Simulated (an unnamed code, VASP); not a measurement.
PtS2 in VASP and in the unnamed code

The input INCAR:

```
SYSTEM = PtS2
PREC = Accurate
ENCUT = 520
EDIFF = 1E-7
ISMEAR = 0
SIGMA = 0.02
LREAL = .FALSE.
LASPH = .TRUE.
NELM = 80
ALGO = Normal
ISIF = 2
LWAVE = .FALSE.
LCHARG = .FALSE.
LDIPOL = .TRUE.
IDIPOL = 3
DIPOL = 0.5 0.5 0.500
GGA = PE
IVDW = 12
NBANDS = 18
```

The input KPOINTS:

```
regular mesh
0
G
  9 9 1
  0 0 0
```

File POSCAR:

```
PtS2
1.0
    3.6360000000      0.0000000000      0.0000000000
   -1.8180000000      3.1488683682      0.0000000000
    0.0000000000      0.0000000000     30.8254864268
S Pt
2 1
Direct
    0.6666666667      0.3333333333      0.4583137154
    0.3333333333      0.6666666667      0.5416862846
    0.0000000000      0.0000000000      0.5000000000
```

Input for the unnamed code:

```yaml
crystal:
  lattice:
    - [3.636, 0.0, 0.0]
    - [-1.818, 3.1488683682, 0.0]
    - [0.0, 0.0, 30.8254864268]
  atoms:
    - { symbol: S, position: [0.6666666667, 0.3333333333, 0.4583137154] }
    - { symbol: Pt, position: [0.0, 0.0, 0.5] }
    - { symbol: S, position: [0.3333333333, 0.6666666667, 0.5416862846] }
  periodic: [true, true, false]
basis:
  ecutwfc: 420
kpoints:
  mp_grid: { grid: [9, 9, 1] }
hamiltonian:
  xc: pbe
  dispersion: d3bj
scf:
  occupations: { method: gaussian, width: 0.02 }
output:
  forces: true
  stress: true
  eigenvalues: true
```

Alike in both runs: task single point; functional PBE; dispersion D3(BJ); k mesh 9 × 9 × 1; occupations gaussian, width 0.02 eV; no spin polarisation.

|  | VASP | unnamed code |
| --- | --- | --- |
| version | VASP 6.6.1 | unnamed code |
| potentials or method | VASP PAW PBE potentials, release 64 (S, Pt) | scalar-relativistic, plane waves, PAW |
| plane-wave cutoff (eV) | 520 | 420 |
| valence electrons in the cell | 22 | 30 |

The unnamed code gave:

* gap on the k mesh at the Fermi level (eV): 1.69
* least direct gap on the mesh (eV): 1.75
* rms of the force components (eV/Å): 0.501

Q: Estimate VASP's values.

A: gap on the k mesh at the Fermi level (eV): 1.68; least direct gap on the mesh (eV): 1.76; rms of the force components (eV/Å): 0.515.

VASP's potentials hold 22 valence electrons a cell and the unnamed code's 30, so a difference there can come from the potentials and not from the codes.

Spin-orbit coupling is off throughout.

Cost of the runs:

|  | VASP | unnamed code |
| --- | --- | --- |
| wall time | not given | 5.5 s |
| run on | 1 core | 1 thread |
| processor | Intel Xeon Platinum 8559C (Emerald Rapids) | Arm Neoverse V1 |
| launch command | `mpirun -np 1 vasp_std > vasp.out` | `dft run input.yaml --threads 1 --pin off --max-ram 3072MiB --backend cpu --events-out ev --progress --plain --runs-dir out` |

Each run was timed once on a host shared with other jobs, which can slow it. A run may also have computed things that aren't shown. The unnamed code was a development build.
